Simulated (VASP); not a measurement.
Cl: single point with PBEsol

The system is Cl.

```
Cl
1.0
     0.00000    1.78539    1.78539
     1.78539    0.00000    1.78539
     1.78539    1.78539    0.00000
Cl
1
Direct
  0.00000 0.00000 0.00000
```

- Program: VASP 6.6.1
- Task: single point
- Functional: PBEsol
- Potentials or basis: VASP PAW PBE potentials, release 64 (Cl)
- Cutoff: 500 eV
- k mesh: 18 × 18 × 18
- Occupations: fermi-dirac, width 0.05 eV
- Spin: no spin polarisation

| Item | Value |
| --- | --- |
| Pressure | 77.8 GPa |
| Band gap on the k mesh | zero (an odd number of electrons rules out a gap without spin polarisation) |

Levels at points of the mesh, in eV from the Fermi level:
```csv
k point,band 1,band 2,band 3,band 4,band 5,band 6,band 7,band 8
"(0.00, 0.00, 0.00)",-21.92,2.43,2.43,2.43,13.34,13.34,13.34,17.09
"(0.50, 0.00, 0.00)",-16.57,-10.89,0.80,0.80,10.34,12.35,12.35,19.48
"(0.50, 0.50, 0.00)",-14.39,-9.63,-2.63,-2.63,5.01,5.52,25.87,27.63
```

Wall time 14 s on 1 thread of Intel Xeon 8481C (shared host), peak memory 0.12 GiB.

Caveat: the cell stands under pressure; the PAW data sets were made with another functional, which shifts forces and pressure a little; an odd number of electrons without spin polarisation forces a metal; a magnetic or distorted state may lie lower.
